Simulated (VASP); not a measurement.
# CdSe: relaxation of shape and atoms at fixed volume with r2SCAN+rVV10

The system is CdSe.

```xyz
4
Lattice="4.2856 0.0000 0.0000 -2.1428 3.7114 0.0000 0.0000 0.0000 7.0019" Properties=species:S:1:pos:R:3 pbc="T T T"
Cd    2.1428    1.2371   -0.0013
Cd    0.0000    2.4743    3.4997
Se    2.1428    1.2371    2.6270
Se    0.0000    2.4743    6.1280
```

- Program: VASP 6.6.1
- Task: relaxation of shape and atoms at fixed volume
- Functional: r2SCAN
- Dispersion: rVV10
- Potentials or basis: VASP PAW PBE potentials, release 64 (Cd, Se)
- Cutoff: 550 eV
- k mesh: 6 × 6 × 4
- Occupations: gaussian, width 0.05 eV
- Spin: no spin polarisation
- Dipole correction: no
- Further INCAR settings: ALGO = Normal; EDIFF = 1e-07; IBRION = 2; EDIFFG = -0.01; NSW = 60; ISIF = 4

- Pressure after relaxing: 1.5 GPa
- Largest force after relaxing: 0.003 eV/Å
- Band gap on the k mesh: 1.12 eV

Forces in eV/Å, atoms in the order of the input:
```
Cd   0.000  0.000  0.003
Cd   0.000  0.000  0.003
Se   0.000  0.000 -0.003
Se   0.000  0.000 -0.003
```

Final structure:
```yaml
crystal:
  lattice:
    - [4.28561, 0.00000, 0.00000]
    - [-2.14281, 3.71145, 0.00000]
    - [0.00000, 0.00000, 7.00190]
  atoms:
    - { symbol: Cd, position: [0.66667, 0.33333, 0.99982] }
    - { symbol: Cd, position: [0.33333, 0.66667, 0.49982] }
    - { symbol: Se, position: [0.66667, 0.33333, 0.37518] }
    - { symbol: Se, position: [0.33333, 0.66667, 0.87518] }
```

Levels at points of the mesh, in eV from the valence-band top:
```tsv
k point	band 16	band 17	band 18	band 19	band 20	band 21
(0.00, 0.00, 0.00)	-0.06	0.00	0.00	1.12	2.66	6.35
(0.50, 0.00, 0.00)	-1.94	-1.40	-0.78	3.65	3.67	4.99
(0.00, 0.00, 0.50)	-0.41	-0.41	-0.41	2.82	2.82	6.26
(0.50, 0.00, 0.50)	-1.42	-1.40	-1.40	3.28	3.28	5.23
```

It took 15 min on 1 thread of Oxide Virtual Turin-like Processor, with other jobs on the host, peak memory 0.52 GiB.

Caveat: the relaxation stopped at its first step, so nothing moved; the PAW data sets were made with another functional, which shifts forces and pressure a little. r2SCAN opens gaps a little over a GGA but as a rule still falls short of measured ones.
